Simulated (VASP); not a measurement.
# Ru in VASP: single point with PBE

Aim: the single point of Ru with PBE.

Program: VASP 6.6.1. These are calculated values, not measurements. Logs are shortened: lines on timing, memory, paths and dates and some standing lists are left out, and cuts for length are marked.

### 1 The cell of the first run

The cell holds a slab with vacuum, 6 atoms: a = 2.720 Å, b = 2.720 Å, c = 32.301 Å, α = 90.00°, β = 90.00°, γ = 120.00°.

### 2 Single point, PBE

File INCAR:

```
  ALGO = Normal
  DIPOL = 0.5 0.5 0.350
  EDIFF = 1E-6
  ENCUT = 400
  GGA = PE
  GGA_COMPAT = F
  IDIPOL = 3
  ISIF = 2
  ISMEAR = 1
  LASPH = T
  LCHARG = F
  LDIPOL = T
  LREAL = F
  LWAVE = F
  NBANDS = 51
  NELM = 120
  NELMDL = -8
  PREC = Accurate
  SIGMA = 0.1
```

File KPOINTS:

```
k-points
0
Gamma
  15 15 1
```

File POSCAR:

```
Ru
1.0
    2.7197522755      0.0000000000      0.0000000000
   -1.3598761377      2.3553745626      0.0000000000
    0.0000000000      0.0000000000     32.3006471226
Ru
6
Direct
    0.3333333333      0.6666666667      0.1857547924
    0.6666666667      0.3333333333      0.2495413600
    0.3333333333      0.6666666667      0.3157900497
    0.6666666667      0.3333333333      0.3838377922
    0.3333333333      0.6666666667      0.4496769644
    0.6666666667      0.3333333333      0.5144604844
```

Potentials or basis: VASP PAW PBE potentials, release 64 (Ru_pv).

Command:

```sh
$ cat potpaw_PBE.64/Ru_pv/POTCAR > POTCAR
$ mpirun -np 1 vasp_std > vasp.out
```

OUTCAR:

```text
EDIFF = 1E-6
   ENCUT = 400
   GGA = PE
   ISIF = 2
   ISMEAR = 1
   LASPH = T
   LREAL = F
   NELM = 120
   NELMDL = -8
   PREC = Accurate

 ion  position               nearest neighbor table
   1  0.333  0.667  0.186-   2 2.59   2 2.59   2 2.59
   2  0.667  0.333  0.250-   1 2.59   1 2.59   1 2.59   3 2.65   3 2.65   3 2.65
   3  0.333  0.667  0.316-   2 2.65   2 2.65   2 2.65   4 2.70   4 2.70   4 2.70
   4  0.667  0.333  0.384-   5 2.64   5 2.64   5 2.64   3 2.70   3 2.70   3 2.70
   5  0.333  0.667  0.450-   6 2.62   6 2.62   6 2.62   4 2.64   4 2.64   4 2.64
   6  0.667  0.333  0.514-   5 2.62   5 2.62   5 2.62

  LATTYP: Found a hexagonal cell.
 ALAT       =     2.7197522755
 C/A-ratio  =    11.8763195507

  Lattice vectors:

 A1 = (   2.7197522755,   0.0000000000,   0.0000000000)
 A2 = (  -1.3598761377,   2.3553745626,   0.0000000000)
 A3 = (   0.0000000000,   0.0000000000,  32.3006471226)

Analysis of symmetry for initial positions (statically):
=====================================================================
 Subroutine PRICEL returns:
 Original cell was already a primitive cell.

 Routine SETGRP: Setting up the symmetry group for a
 hexagonal supercell.

 Subroutine GETGRP returns: Found  6 space group operations
 (whereof  6 operations were pure point group operations)
 out of a pool of 24 trial point group operations.

The static configuration has the point symmetry C_3v.

Analysis of symmetry for dynamics (positions and initial velocities):
=====================================================================
 Subroutine PRICEL returns:
 Original cell was already a primitive cell.

 Routine SETGRP: Setting up the symmetry group for a
 hexagonal supercell.

 Subroutine GETGRP returns: Found  6 space group operations
 (whereof  6 operations were pure point group operations)
 out of a pool of 24 trial point group operations.

The dynamic configuration has the point symmetry C_3v.

 Subroutine INISYM returns: Found  6 space group operations
 (whereof  6 operations are pure point group operations),
 and found     1 'primitive' translations

----------------------------------------------------------------------------------------

                                     Primitive cell

  volume of cell :     206.9191

  direct lattice vectors                    reciprocal lattice vectors
     2.719752275  0.000000000  0.000000000     0.367680545  0.212280462  0.000000000
    -1.359876138  2.355374563  0.000000000     0.000000000  0.424560924  0.000000000
     0.000000000  0.000000000 32.300647123     0.000000000  0.000000000  0.030959132

  length of vectors
     2.719752275  2.719752275 32.300647123     0.424560924  0.424560924  0.030959132

  position of ions in fractional coordinates (direct lattice)
     0.333333333  0.666666667  0.185754792
     0.666666667  0.333333333  0.249541360
     0.333333333  0.666666667  0.315790050
     0.666666667  0.333333333  0.383837792
     0.333333333  0.666666667  0.449676964
     0.666666667  0.333333333  0.514460484

  ion indices of the primitive-cell ions
   primitive index   ion index
                 1           1
                 2           2
                 3           3
                 4           4
                 5           5
                 6           6

----------------------------------------------------------------------------------------

 KPOINTS: k-points

Automatic generation of k-mesh.
 Grid dimensions read from file:
 generate k-points for:   15   15    1

 Generating k-lattice:

  Cartesian coordinates                     Fractional coordinates (reciprocal lattice)
     0.024512036  0.014152031  0.000000000     0.066666667  0.000000000  0.000000000
     0.000000000  0.028304062  0.000000000     0.000000000  0.066666667  0.000000000
     0.000000000  0.000000000  0.030959132     0.000000000  0.000000000  1.000000000

  Length of vectors
     0.028304062  0.028304062  0.030959132

  Shift w.r.t. Gamma in fractional coordinates (k-lattice)
     0.000000000  0.000000000  0.000000000

 Subroutine IBZKPT returns following result:
 ===========================================

 Found     27 irreducible k-points:

 Following reciprocal coordinates:
            Coordinates               Weight
  0.000000  0.000000  0.000000      1.000000
  0.066667  0.000000  0.000000      6.000000
  0.133333  0.000000  0.000000      6.000000
  0.200000 -0.000000  0.000000      6.000000
  0.266667  0.000000  0.000000      6.000000
  0.333333  0.000000  0.000000      6.000000
[... 16 lines left out ...]
  0.333333  0.200000  0.000000     12.000000
  0.400000  0.200000  0.000000      6.000000
 [... further k-points ...]
   k-points           NKPTS =     27   k-points in BZ     NKDIM =     27   number of bands    NBANDS=     51
   number of dos      NEDOS =    301   number of ions     NIONS =      6
   total plane-waves  NPLWV =  69984
   dimension x,y,z NGX =    18 NGY =   18 NGZ =  216
   dimension x,y,z NGXF=    36 NGYF=   36 NGZF=  432
   ions per type =               6
   NGX,Y,Z   is equivalent  to a cutoff of  11.00, 11.00, 11.12 a.u.
   NGXF,Y,Z  is equivalent  to a cutoff of  22.01, 22.01, 22.23 a.u.
 SYSTEM =  unknown system
   PREC   = accura    normal or accurate (medium, high low for compatibility)
   ISTART =      0    job   : 0-new  1-cont  2-samecut
   ICHARG =      2    charge: 1-file 2-atom 10-const
   ISPIN  =      1    spin polarized calculation?
   LNONCOLLINEAR =      F non collinear calculations
   LSORBIT =      F    spin-orbit coupling
   LASPH  =      T    aspherical Exc in radial PAW
   ENCUT  =  400.0 eV  29.40 Ry    5.42 a.u.   4.44  4.44 52.67*2*pi/ulx,y,z
   NELM   =    120;   NELMIN=  2; NELMDL= -8     # of ELM steps
   EDIFF  = 0.1E-05   stopping-criterion for ELM
   LREAL  =      F    real-space projection
   EDIFFG = 0.1E-04   stopping-criterion for IOM
   NSW    =      0    number of steps for IOM
   IBRION =     -1    ionic relax: 0-MD 1-quasi-New 2-CG
   NFREE  =      0    steps in history (QN), initial steepest desc. (CG)
   ISIF   =      2    stress and relaxation
   ISYM   =      2    0-nonsym 1-usesym 2-fastsym
   POTIM  = 0.5000    time-step for ionic-motion
   TEBEG  =    0.0;   TEEND  =   0.0 temperature during run
   PSTRESS=    0.0 pullay stress
   NELECT =      84.0000    total number of electrons
   NUPDOWN=      -1.0000    fix difference up-down
   EMIN   =  10.00;   EMAX   =-10.00  energy-range for DOS
   EFERMI =   0.00;   METHOD = LEGACY
   ISMEAR =     1;   SIGMA  =   0.10  broadening in eV -4-tet -1-fermi 0-gaus
   EFERMI_NEDOS =   21; number of points for ismear=-14 and -15
   IALGO  =     38    algorithm
   IMIX   =      4    mixing-type and parameters
     AMIX     =   0.40;   BMIX     =  1.00
     AMIX_MAG =   1.60;   BMIX_MAG =  1.00
  volume/ion in A,a.u.               =      34.49       232.73
  Fermi-wavevector in a.u.,A,eV,Ry     =   1.212182  2.290691 19.992191  1.469385
  Thomas-Fermi vector in A             =   2.347674
   LORBIT       =      0    0 simple, 1 ext, 2 COOP (PROOUT), +10 PAW based schemes
   GGA     = PE    functional components
   LHFCALC =     F    Hartree Fock is set to
   AEXX    =    0.0000 exact exchange contribution
   IVDW    =     0    specifies the selected vdW correction
   LEPSILON=     F    determine dielectric tensor
   LRPA    =     F    only Hartree local field effects (RPA)
 non-spin polarized calculation
 Methfessel and Paxton  Order N= 1 SIGMA  =   0.10
  energy-cutoff  :      400.00
  volume of cell :      206.92
 maximum number of plane-waves:      3843
 NGX is ok and might be reduce to    18

 dipolmoment           0.000000      0.000000     -0.000927 electrons x Angstroem

 number of electron      83.9999955 magnetization

 dipolmoment           0.000000      0.000000      0.001127 electrons x Angstroem

 Free energy of the ion-electron system (eV)
  ---------------------------------------------------
  ext. energy  EPLUGINS =         0.00000000
  ---------------------------------------------------
  free energy    TOTEN  =       -53.30530981 eV

  energy without entropy =      -53.30995668  energy(sigma->0) =      -53.30685876

 E-fermi :   2.0685     XC(G=0):  -6.2348

 val. band max:        2.0614348636   @ k =   0.1333   0.1333   0.0000
 cond. band min:       2.0688544778   @ k =   0.2667   0.0000   0.0000
 fundamental gap:      0.0074196142
 Fermi energy:         2.0684776299

 k-point     1 :       0.0000    0.0000    0.0000
  band No.  band energies     occupation
      1     -41.6028      2.00000
      2     -41.5063      2.00000
      3     -41.0898      2.00000
      4     -40.8394      2.00000
      5     -40.8394      2.00000
      6     -40.8198      2.00000
[... 43 lines left out ...]
     50       2.8635     -0.00000
     51       3.1593     -0.00000

 k-point     2 :       0.0667    0.0000    0.0000
  band No.  band energies     occupation
      1     -41.5907      2.00000
      2     -41.4982      2.00000
      3     -41.0967      2.00000
      4     -40.8856      2.00000
      5     -40.8496      2.00000
      6     -40.8477      2.00000
[... 43 lines left out ...]
     50       2.8547     -0.00000
     51       3.1870     -0.00000

 k-point     3 :       0.1333    0.0000    0.0000
  band No.  band energies     occupation
      1     -41.5558      2.00000
      2     -41.4762      2.00000
      3     -41.1283      2.00000
      4     -40.9925      2.00000
      5     -40.9072      2.00000
      6     -40.8710      2.00000
[... 43 lines left out ...]
     50       2.8292     -0.00000
     51       3.2469     -0.00000
[... 1027 lines left out ...]
 k-point    23 :       0.3333    0.2000    0.0000
  band No.  band energies     occupation
      1     -41.5224      2.00000
      2     -41.4951      2.00000
      3     -41.4066      2.00000
      4     -41.3577      2.00000
      5     -41.2308      2.00000
      6     -41.1866      2.00000
[... 43 lines left out ...]
     50       6.6887      0.00000
     51       7.2039      0.00000

 k-point    24 :       0.4000    0.2000    0.0000
  band No.  band energies     occupation
      1     -41.5368      2.00000
      2     -41.5090      2.00000
      3     -41.4119      2.00000
      4     -41.3581      2.00000
      5     -41.2311      2.00000
      6     -41.2013      2.00000
[... 43 lines left out ...]
     50       7.6109      0.00000
     51       8.0985      0.00000

 [... further k-points ...]

------------------------ aborting loop because EDIFF is reached ----------------------------------------

 vacuum level on the upper side and lower side of the slab       (xc-potential included)         0.009        -0.023

  FORCE on cell =-STRESS in cart. coord.  units (eV):
  Direction    XX          YY          ZZ          XY          YZ          ZX
  --------------------------------------------------------------------------------------
  -------------------------------------------------------------------------------------
  Total       -3.2426556     -3.2426556     -1.0295588     -0.0000000      0.0000000      0.0000000
  in kB      -25.1079272    -25.1079272     -7.9718879     -0.0000000      0.0000000      0.0000000
  external PRESSURE =     -19.3959141 kB  Pullay stress =       0.0000000 kB

 VOLUME and BASIS-vectors are now :
 -----------------------------------------------------------------------------
  energy-cutoff  :      400.00
  volume of cell :      206.92
      direct lattice vectors                 reciprocal lattice vectors
     2.719752275  0.000000000  0.000000000     0.367680545  0.212280462  0.000000000
    -1.359876138  2.355374563  0.000000000     0.000000000  0.424560924  0.000000000
     0.000000000  0.000000000 32.300647123     0.000000000  0.000000000  0.030959132

 POSITION                                       TOTAL-FORCE (eV/Angst)
 -----------------------------------------------------------------------------------
     -0.00000      1.57025      6.00000        -0.000000     -0.000000     -0.030489
      1.35988      0.78512      8.06035        -0.000000     -0.000000      0.006648
     -0.00000      1.57025     10.20022         0.000000     -0.000000      0.094510
      1.35988      0.78512     12.39821         0.000000     -0.000000     -0.145498
     -0.00000      1.57025     14.52486         0.000000      0.000000      0.356912
      1.35988      0.78512     16.61741         0.000000     -0.000000     -0.282083
 -----------------------------------------------------------------------------------
    total drift:                               -0.000000     -0.000000      0.000443

  FREE ENERGIE OF THE ION-ELECTRON SYSTEM (eV)
  ---------------------------------------------------
  free  energy   TOTEN  =       -53.3053098072 eV

  energy  without entropy=      -53.3099566800  energy(sigma->0) =      -53.30685876

 vacuum level on the upper side and lower side of the slab         7.118         7.086
```

It took 7.1 min on 1 thread of Intel Xeon 8481C, shared host; peak memory 0.32 GiB.

Results:

```
Free energy            : -53.3053 eV
Largest force          : 0.357 eV/Å
Band gap on the k mesh : zero (bands 42 and 43 overlap by 2.40 eV)
```

Forces in eV/Å, atoms in the order of the input:
```
Ru   0.000  0.000 -0.030
Ru   0.000  0.000  0.007
Ru   0.000  0.000  0.095
Ru   0.000  0.000 -0.145
Ru   0.000  0.000  0.357
Ru   0.000  0.000 -0.282
```
